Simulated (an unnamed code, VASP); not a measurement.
## VO2 in VASP and in the unnamed code

```
V O
1.0
     4.59560    0.00000    0.00000
     0.00000    4.59560    0.00000
     0.00000    0.00000    3.10416
V O
2 4
Direct
  0.50000 0.50000 0.50000
  0.00000 0.00000 0.00000
  0.20036 0.79964 0.50000
  0.79964 0.20036 0.50000
  0.70036 0.70036 0.00000
  0.29964 0.29964 0.00000
```

Alike in both runs: task single point; functional RPBE; k mesh 6 × 6 × 9; occupations fermi-dirac, width 0.05 eV; collinear spin.

```csv
,VASP,unnamed code
version,VASP 6.6.1,unnamed code
potentials or method,"VASP PAW PBE potentials, release 64 (V_sv, O)",unnamed-code PAW
plane-wave cutoff (eV),600,420
valence electrons in the cell,50,50
```

```tsv
	VASP	unnamed code	unnamed code less VASP
gap on the k mesh at the Fermi level (eV)	none	none	-
pressure (GPa)	-13.6	-14.1	-0.46
traceless stress, the component that is largest in VASP (GPa)	-9.76	-9.86	-0.102
rms of the force components (eV/Å)	0.109	0.109	+0.0001
net moment per atom (μB)	0.33	0.33	0.000
size of the moment on the site where the two differ most (μB)	1.14	0.91	-0.221
```

VASP's potentials were made for PBE, not for RPBE. Site moments also hang on the region over which each program counts them. Atom by atom the forces differ by 0.000 eV/Å (rms over components). A gap of «none» marks a metal or a gap that the smearing closes.

How long it took:

- unnamed code: 9.6 s of wall time on 2 threads of an Arm Neoverse V2, started by `dft run input.yaml --threads 2 --pin off --max-ram 5120MiB --backend cpu --events-out ev --progress --plain --runs-dir out`.

Each run was timed once on a shared host, so it is rough. A time includes anything else that the run computed. The unnamed code was a development build. These times show the scale of the cost.
